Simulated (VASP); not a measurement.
Write the native input for VASP 6.6.1 that does the following.

```
Task                   : relaxation of cell and atoms
Functional             : r2SCAN
Potentials or basis    : VASP PAW PBE potentials, release 64 (Hg_sv_GW)
Cutoff                 : 600 eV
k mesh                 : 11 × 11 × 11
Occupations            : fermi-dirac, width 0.1 eV
Spin                   : no spin polarisation
Dipole correction      : no
Further INCAR settings : ALGO = Normal; EDIFF = 1e-07; IBRION = 2; EDIFFG = -0.01; NSW = 80; ISIF = 3
```

Crystal: Hg.

```xyz
1
Lattice="1.7290 0.9982 2.2280 -1.7290 0.9982 2.2280 0.0000 -1.9965 2.2280" Properties=species:S:1:pos:R:3 pbc="T T T"
Hg    1.7290    0.9982    2.2280
```

One way to write it, as run:

POSCAR

```
Hg
1.0
    1.7290008993      0.9982391346      2.2280000000
   -1.7290008993      0.9982391346      2.2280000000
    0.0000000000     -1.9964782693      2.2280000000
Hg
1
Direct
    1.0000000000      0.0000000000      0.0000000000
```

INCAR.step1

```
SYSTEM = Hg
ALGO = Normal ; EDIFF = 1E-5
EDIFFG = -0.005 ; ENCUT = 600
GGA = PE ; GGA_COMPAT = .FALSE.
IBRION = 2 ; ISIF = 3
ISMEAR = -1 ; LASPH = .TRUE.
LCHARG = .FALSE. ; LREAL = .FALSE.
LWAVE = .TRUE. ; NELM = 120
NELMIN = 4 ; NSW = 100
PREC = Accurate ; SIGMA = 0.1
```

INCAR.step2

```
SYSTEM = Hg
ALGO = Normal ; EDIFF = 1E-7
EDIFFG = -0.01 ; ENCUT = 600
GGA_COMPAT = .FALSE. ; IBRION = 2
ISIF = 3 ; ISMEAR = -1
ISTART = 1 ; LASPH = .TRUE.
LCHARG = .FALSE. ; LMIXTAU = .TRUE.
LREAL = .FALSE. ; LWAVE = .FALSE.
METAGGA = R2SCAN ; NELM = 120
NELMIN = 4 ; NSW = 80
PREC = Accurate ; SIGMA = 0.1
```

KPOINTS

```
k-points
0
G
  11 11 11
  0 0 0
```

Potentials or basis: VASP PAW PBE potentials, release 64 (Hg_sv_GW).

Launch:

```console
$ cat potpaw_PBE.64/Hg_sv_GW/POTCAR > POTCAR
$ cp INCAR.step1 INCAR
$ mpirun -np 1 vasp_std > vasp.out
$ cp INCAR.step2 INCAR
$ mpirun -np 1 vasp_std > vasp.out
```

Results of the run:

The relaxed volume is 25.70 Å³/atom, the relaxed cell is a = 3.062 Å, b = 3.062 Å, c = 3.062 Å, α = 73.38°, β = 73.38°, γ = 73.38° and the space group after relaxing (to 0.1 Å) is R-3m (No. 166). The energy gained by relaxing is 34.5 meV/atom. The ionic steps are 8. The pressure after relaxing is 0.1 GPa and the band gap on the k mesh is zero (bands 10 and 11 overlap by 2.28 eV).

Caveat: the PAW data sets were made with another functional, which shifts forces and pressure a little; spin-orbit coupling is left out, which moves the levels of the heavy elements.

It took 20 min on 1 thread of Intel(R) Xeon(R) Platinum 8488C (Sapphire Rapids) (shared host), peak memory 0.23 GiB.
